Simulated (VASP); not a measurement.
BaTiO3, 5 atoms in the cell. The structure is tetragonal, space group P4mm (No. 99). Conventional cell: a = 3.893 Å, b = 3.893 Å, c = 4.031 Å, α = 90.00°, β = 90.00°, γ = 90.00°. Ba (site symmetry 4mm) has 12 O at 2.75 to 2.85 Å and 8 Ti at 3.37 to 3.45 Å within 3.6 Å. Ti (site symmetry 4mm) has 6 O at 1.85 to 2.18 Å within 2.5 Å. Within 2.6 Å of O (site symmetry 2mm) lie 2 Ti at 1.95 Å. Within 2.5 Å of O (site symmetry 4mm) lie 2 Ti at 1.85 to 2.18 Å.  This cell differs from its parent crystal: strain -2.0%.

* Program: VASP 6.6.1
* Task: single point
* Functional: PBE
* Potentials or basis: VASP PAW PBE potentials, release 64 (Ba_sv, Ti_sv, O_h)
* Cutoff: 1340 eV
* k mesh: 6 × 6 × 6
* Occupations: fermi-dirac, width 0.02 eV
* Spin: no spin polarisation
* Dipole correction: no
* Further INCAR settings: ALGO = Normal; EDIFF = 1e-06; NBANDS = 28

Potentials or basis: VASP PAW PBE potentials, release 64 (Ba_sv, Ti_sv, O_h).

Launch:

```console
$ cat potpaw_PBE.64/Ba_sv/POTCAR potpaw_PBE.64/Ti_sv/POTCAR potpaw_PBE.64/O_h/POTCAR > POTCAR
$ mpirun -np 1 vasp_std > vasp.out
```

Hardware: 1 thread of AMD EPYC 7571 (shared host).

**Question.** Estimate the wall time of this run.

**Answer.** Run time: 12 min on 1 thread of AMD EPYC 7571, with other jobs on the host, peak memory 0.49 GiB. Counts: scf iterations 17, k points 40.
